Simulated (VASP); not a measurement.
# Si (Fd-3m) in VASP: further runs, part 2 of 2

VASP 6.6.1.

### 3 Single point, PBE

Contents of INCAR:

```
  ALGO = Normal
  EDIFF = 1E-6
  ENCUT = 520
  GGA = PE
  ISIF = 2
  ISMEAR = 0
  LASPH = T
  LCHARG = T
  LELF = T
  LREAL = F
  LVHAR = T
  LWAVE = F
  NBANDS = 11
  NELM = 60
  PREC = Accurate
  SIGMA = 0.01
```

Contents of KPOINTS:

```
k-points
0
Gamma
  10 10 10
```

Contents of POSCAR:

```
Si
1.0
    0.0000000000      2.7221188977      2.7221188977
    2.7221188977      0.0000000000      2.7221188977
    2.7221188977      2.7221188977      0.0000000000
Si
2
Direct
    0.0000000000      0.0000000000      0.0000000000
    0.2500000000      0.2500000000      0.2500000000
```

Potentials or basis: VASP PAW PBE potentials, release 64 (Si).

Started as:

```
$ cat potpaw_PBE.64/Si/POTCAR > POTCAR
$ mpirun -np 1 vasp_std > vasp.out
```

OUTCAR:

```text
EDIFF = 1E-6
   ENCUT = 520
   GGA = PE
   ISIF = 2
   ISMEAR = 0
   LASPH = T
   LREAL = F
   NELM = 60
   PREC = Accurate

 ion  position               nearest neighbor table
   1  0.000  0.000  0.000-   2 2.36   2 2.36   2 2.36   2 2.36
   2  0.250  0.250  0.250-   1 2.36   1 2.36   1 2.36   1 2.36

  LATTYP: Found a face centered cubic cell.
 ALAT       =     5.4442377954

  Lattice vectors:

 A1 = (   0.0000000000,   2.7221188977,   2.7221188977)
 A2 = (   2.7221188977,   0.0000000000,   2.7221188977)
 A3 = (   2.7221188977,   2.7221188977,   0.0000000000)

Analysis of symmetry for initial positions (statically):
=====================================================================
 Subroutine PRICEL returns:
 Original cell was already a primitive cell.

 Routine SETGRP: Setting up the symmetry group for a
 face centered cubic supercell.

 Subroutine GETGRP returns: Found 48 space group operations
 (whereof 24 operations were pure point group operations)
 out of a pool of 48 trial point group operations.

The static configuration has the point symmetry T_d .
 The point group associated with its full space group is O_h .

Analysis of symmetry for dynamics (positions and initial velocities):
=====================================================================
 Subroutine PRICEL returns:
 Original cell was already a primitive cell.

 Routine SETGRP: Setting up the symmetry group for a
 face centered cubic supercell.

 Subroutine GETGRP returns: Found 48 space group operations
 (whereof 24 operations were pure point group operations)
 out of a pool of 48 trial point group operations.

The dynamic configuration has the point symmetry T_d .
 The point group associated with its full space group is O_h .

 Subroutine INISYM returns: Found 48 space group operations
 (whereof 24 operations are pure point group operations),
 and found     1 'primitive' translations

----------------------------------------------------------------------------------------

                                     Primitive cell

  volume of cell :      40.3414

  direct lattice vectors                    reciprocal lattice vectors
     0.000000000  2.722118898  2.722118898    -0.183680441  0.183680441  0.183680441
     2.722118898  0.000000000  2.722118898     0.183680441 -0.183680441  0.183680441
     2.722118898  2.722118898  0.000000000     0.183680441  0.183680441 -0.183680441

  length of vectors
     3.849657464  3.849657464  3.849657464     0.318143856  0.318143856  0.318143856

  position of ions in fractional coordinates (direct lattice)
     0.000000000  0.000000000  0.000000000
     0.250000000  0.250000000  0.250000000

  ion indices of the primitive-cell ions
   primitive index   ion index
                 1           1
                 2           2

----------------------------------------------------------------------------------------

 KPOINTS: k-points

Automatic generation of k-mesh.
 Grid dimensions read from file:
 generate k-points for:   10   10   10

 Generating k-lattice:

  Cartesian coordinates                     Fractional coordinates (reciprocal lattice)
    -0.018368044  0.018368044  0.018368044     0.100000000  0.000000000  0.000000000
     0.018368044 -0.018368044  0.018368044     0.000000000  0.100000000  0.000000000
     0.018368044  0.018368044 -0.018368044     0.000000000  0.000000000  0.100000000

  Length of vectors
     0.031814386  0.031814386  0.031814386

  Shift w.r.t. Gamma in fractional coordinates (k-lattice)
     0.000000000  0.000000000  0.000000000

 Subroutine IBZKPT returns following result:
 ===========================================

 Found     47 irreducible k-points:

 Following reciprocal coordinates:
            Coordinates               Weight
  0.000000  0.000000  0.000000      1.000000
  0.100000  0.000000  0.000000      8.000000
  0.200000  0.000000  0.000000      8.000000
  0.300000  0.000000  0.000000      8.000000
  0.400000  0.000000  0.000000      8.000000
  0.500000  0.000000  0.000000      4.000000
[... 16 lines left out ...]
  0.300000  0.300000  0.000000      6.000000
  0.400000  0.300000  0.000000     24.000000
 [... further k-points ...]
   k-points           NKPTS =     47   k-points in BZ     NKDIM =     47   number of bands    NBANDS=     11
   number of dos      NEDOS =    301   number of ions     NIONS =      2
   total plane-waves  NPLWV =  27000
   dimension x,y,z NGX =    30 NGY =   30 NGZ =   30
   dimension x,y,z NGXF=    60 NGYF=   60 NGZF=   60
   ions per type =               2
   NGX,Y,Z   is equivalent  to a cutoff of  12.96, 12.96, 12.96 a.u.
   NGXF,Y,Z  is equivalent  to a cutoff of  25.91, 25.91, 25.91 a.u.
 SYSTEM =  unknown system
   PREC   = accura    normal or accurate (medium, high low for compatibility)
   ISTART =      0    job   : 0-new  1-cont  2-samecut
   ICHARG =      2    charge: 1-file 2-atom 10-const
   ISPIN  =      1    spin polarized calculation?
   LNONCOLLINEAR =      F non collinear calculations
   LSORBIT =      F    spin-orbit coupling
   LASPH  =      T    aspherical Exc in radial PAW
   ENCUT  =  520.0 eV  38.22 Ry    6.18 a.u.   7.16  7.16  7.16*2*pi/ulx,y,z
   NELM   =     60;   NELMIN=  2; NELMDL= -5     # of ELM steps
   EDIFF  = 0.1E-05   stopping-criterion for ELM
   LREAL  =      F    real-space projection
   EDIFFG = 0.1E-04   stopping-criterion for IOM
   NSW    =      0    number of steps for IOM
   IBRION =     -1    ionic relax: 0-MD 1-quasi-New 2-CG
   NFREE  =      0    steps in history (QN), initial steepest desc. (CG)
   ISIF   =      2    stress and relaxation
   ISYM   =      2    0-nonsym 1-usesym 2-fastsym
   POTIM  = 0.5000    time-step for ionic-motion
   TEBEG  =    0.0;   TEEND  =   0.0 temperature during run
   PSTRESS=    0.0 pullay stress
   NELECT =       8.0000    total number of electrons
   NUPDOWN=      -1.0000    fix difference up-down
   EMIN   =  10.00;   EMAX   =-10.00  energy-range for DOS
   EFERMI =   0.00;   METHOD = LEGACY
   ISMEAR =     0;   SIGMA  =   0.01  broadening in eV -4-tet -1-fermi 0-gaus
   EFERMI_NEDOS =   21; number of points for ismear=-14 and -15
   IALGO  =     38    algorithm
   IMIX   =      4    mixing-type and parameters
     AMIX     =   0.40;   BMIX     =  1.00
     AMIX_MAG =   1.60;   BMIX_MAG =  1.00
  volume/ion in A,a.u.               =      20.17       136.12
  Fermi-wavevector in a.u.,A,eV,Ry     =   0.954672  1.804069 12.400344  0.911400
  Thomas-Fermi vector in A             =   2.083440
   LORBIT       =      0    0 simple, 1 ext, 2 COOP (PROOUT), +10 PAW based schemes
   GGA     = PE    functional components
   LHFCALC =     F    Hartree Fock is set to
   AEXX    =    0.0000 exact exchange contribution
   IVDW    =     0    specifies the selected vdW correction
   LEPSILON=     F    determine dielectric tensor
   LRPA    =     F    only Hartree local field effects (RPA)
 non-spin polarized calculation
 Gauss-broadening in eV      SIGMA  =   0.01
  energy-cutoff  :      520.00
  volume of cell :       40.34
 maximum number of plane-waves:      1106
 NGX is ok and might be reduce to    30
   NGX = 15   NGY = 15   NGZ = 15

 number of electron       8.0000001 magnetization

 Free energy of the ion-electron system (eV)
  ---------------------------------------------------
  ext. energy  EPLUGINS =         0.00000000
  ---------------------------------------------------
  free energy    TOTEN  =       -10.84711827 eV

  energy without entropy =      -10.84711827  energy(sigma->0) =      -10.84711827

 E-fermi :   5.8822     XC(G=0):  -9.3800

 val. band max:        5.7504594514   @ k =   0.0000   0.0000   0.0000
 cond. band min:       6.3452995539   @ k =   0.4000   0.4000   0.0000
 fundamental gap:      0.5948401025
 Fermi energy:         5.8822261600

 k-point     1 :       0.0000    0.0000    0.0000
  band No.  band energies     occupation
      1      -6.1557      2.00000
      2       5.7505      2.00000
      3       5.7505      2.00000
      4       5.7505      2.00000
      5       8.3132      0.00000
      6       8.3132      0.00000
      7       8.3132      0.00000
      8       9.0382      0.00000
      9      13.4668      0.00000
     10      13.4668      0.00000
     11      13.6805      0.00000
[... 309 lines left out ...]
 k-point    24 :       0.4000    0.3000    0.0000
  band No.  band energies     occupation
      1      -4.0076      2.00000
      2       0.3418      2.00000
      3       2.9189      2.00000
      4       3.3361      2.00000
      5       6.8110      0.00000
      6       8.0035      0.00000
      7      12.6714      0.00000
      8      12.7955      0.00000
      9      16.1995      0.00000
     10      16.4420      0.00000
     11      17.8626      0.00000

 [... further k-points ...]
[... 5 lines left out ...]
  --------------------------------------------------------------------------------------
  -------------------------------------------------------------------------------------
  Total        0.3098335      0.3098335      0.3098335     -0.0000000      0.0000000      0.0000000
  in kB       12.3051724     12.3051724     12.3051724     -0.0000000      0.0000000      0.0000000
  external PRESSURE =      12.3051724 kB  Pullay stress =       0.0000000 kB

 VOLUME and BASIS-vectors are now :
 -----------------------------------------------------------------------------
  energy-cutoff  :      520.00
  volume of cell :       40.34
      direct lattice vectors                 reciprocal lattice vectors
     0.000000000  2.722118898  2.722118898    -0.183680441  0.183680441  0.183680441
     2.722118898  0.000000000  2.722118898     0.183680441 -0.183680441  0.183680441
     2.722118898  2.722118898  0.000000000     0.183680441  0.183680441 -0.183680441

 POSITION                                       TOTAL-FORCE (eV/Angst)
 -----------------------------------------------------------------------------------
      0.00000      0.00000      0.00000        -0.000000     -0.000000     -0.000000
      1.36106      1.36106      1.36106         0.000000      0.000000      0.000000
 -----------------------------------------------------------------------------------
    total drift:                               -0.000000     -0.000000     -0.000000

  FREE ENERGIE OF THE ION-ELECTRON SYSTEM (eV)
  ---------------------------------------------------
  free  energy   TOTEN  =       -10.8471182664 eV

  energy  without entropy=      -10.8471182664  energy(sigma->0) =      -10.84711827
```

stdout:

```text
POSCAR found type information on POSCAR Si
 POSCAR found :  1 types and       2 ions
 scaLAPACK will be used
 LDA part: xc-table for (Slater+PW92), standard interpolation
 POSCAR, INCAR and KPOINTS ok, starting setup
 FFT: planning ... GRIDC
 FFT: planning ... GRID_SOFT
 FFT: planning ... GRID
 WAVECAR not read
 entering main loop
```

Run time: 22 s. Hardware: 1 thread of Intel Xeon 8259CL, shared host; peak memory 0.16 GiB.

What came out:

```yaml
Free_energy: -10.8471 eV
Pressure: 1.2 GPa
Band_gap_on_the_k_mesh: 0.59 eV, indirect (least direct gap 2.56 eV)
```

Levels at points of the mesh, in eV from the valence-band top:
| k point | band 1 | band 2 | band 3 | band 4 | band 5 | band 6 | band 7 | band 8 |
| --- | --- | --- | --- | --- | --- | --- | --- | --- |
| (0.00, 0.00, 0.00) | -11.91 | 0.00 | 0.00 | 0.00 | 2.56 | 2.56 | 2.56 | 3.29 |
| (0.50, 0.00, 0.00) | -9.59 | -6.93 | -1.19 | -1.19 | 1.51 | 3.34 | 3.34 | 7.72 |
| (0.50, 0.50, 0.00) | -7.79 | -7.79 | -2.83 | -2.83 | 0.73 | 0.73 | 10.05 | 10.05 |

### 4 Single point, PBE

Contents of INCAR:

```
PREC     = Accurate       # precision mode
ENCUT    = 520            # plane-wave cutoff, eV
EDIFF    = 1E-6           # SCF threshold, eV
ISMEAR   = 0              # smearing method
SIGMA    = 0.01           # smearing width, eV
LREAL    = False          # projectors in reciprocal space
LASPH    = True           # aspherical terms in the spheres
NELM     = 60             # most SCF steps
ALGO     = Normal         # electronic algorithm
ISIF     = 2              # what is computed and relaxed
LWAVE    = False          # write WAVECAR
LCHARG   = True           # write CHGCAR
GGA      = PE             # functional
LELF     = True           # ELF
LVHAR    = True         
NBANDS   = 11             # bands
```

Contents of KPOINTS:

```
regular mesh
0
Gamma
  12 12 12
```

POSCAR is that of step 3.

Started as:

```
$ cat potpaw_PBE.64/Si/POTCAR > POTCAR
$ mpirun -np 1 vasp_std > vasp.out
```

Wall time 41 s (1 thread of Intel Xeon 8259CL, shared host); peak memory 0.17 GiB.

It converged, with:

```
Free energy            : -10.8477 eV
Pressure               : 1.2 GPa
Band gap on the k mesh : 0.59 eV, indirect (least direct gap 2.56 eV)
```

Levels at points of the mesh, in eV from the valence-band top:
| k point | band 1 | band 2 | band 3 | band 4 | band 5 | band 6 | band 7 | band 8 | band 9 |
| --- | --- | --- | --- | --- | --- | --- | --- | --- | --- |
| (0.00, 0.00, 0.00) | -11.91 | 0.00 | 0.00 | 0.00 | 2.56 | 2.56 | 2.56 | 3.29 | 7.72 |
| (0.50, 0.00, 0.00) | -9.59 | -6.93 | -1.19 | -1.19 | 1.51 | 3.34 | 3.34 | 7.72 | 10.53 |
| (0.50, 0.50, 0.00) | -7.79 | -7.79 | -2.83 | -2.83 | 0.73 | 0.73 | 10.05 | 10.05 | 10.95 |

A k mesh can miss the band edges.

### 5 Single point, PBE

Contents of INCAR:

```
  PREC = Accurate
  ENCUT = 520
  EDIFF = 1E-7
  ISMEAR = 0
  SIGMA = 0.01
  LREAL = False
  LASPH = True
  NELM = 60
  ALGO = Normal
  ISIF = 2
  LWAVE = False
  LCHARG = False
  GGA = PE
  NBANDS = 11
```

Contents of KPOINTS:

```
regular mesh
0
Gamma
  16 16 16
```

POSCAR is that of step 4.

Started as:

```
$ cat potpaw_PBE.64/Si/POTCAR > POTCAR
$ mpirun -np 1 vasp_std > vasp.out
```

It took 2 min on 1 thread of Intel Xeon 8259CL, shared host; peak memory 0.19 GiB.

The run converged. Its results:

- Free energy: -10.8478 eV
- Pressure: 1.2 GPa
- Band gap on the k mesh: 0.59 eV, indirect (least direct gap 2.56 eV)

Levels at points of the mesh, in eV from the valence-band top:
| k point | band 2 | band 3 | band 4 | band 5 | band 6 | band 7 |
| --- | --- | --- | --- | --- | --- | --- |
| (0.00, 0.00, 0.00) | 0.00 | 0.00 | 0.00 | 2.56 | 2.56 | 2.56 |
| (0.50, 0.00, 0.00) | -6.93 | -1.19 | -1.19 | 1.51 | 3.34 | 3.34 |
| (0.50, 0.50, 0.00) | -7.79 | -2.83 | -2.83 | 0.73 | 0.73 | 10.05 |

A k mesh can miss the band edges.

### 6 Overview

| k mesh | gap on the mesh (eV) | pressure (GPa) |
| --- | --- | --- |
| 8 × 8 × 8 | 0.63 | 1.2 |
| 10 × 10 × 10 | 0.59 | 1.2 |
| 12 × 12 × 12 | 0.59 | 1.2 |
| 16 × 16 × 16 | 0.59 | 1.2 |

Alike in all rows: task single point; level PBE; potentials or basis VASP PAW PBE potentials, release 64 (Si); no spin polarisation; cell as given; cutoff (eV) 520; smearing gaussian 0.01 eV.

On the cell as given the gap runs from 0.59 eV (PBE) to 0.63 eV (PBE); the meshes differ, which moves gaps too.

Total energies depend on the potentials used, so only differences within one code and one set of settings carry meaning.
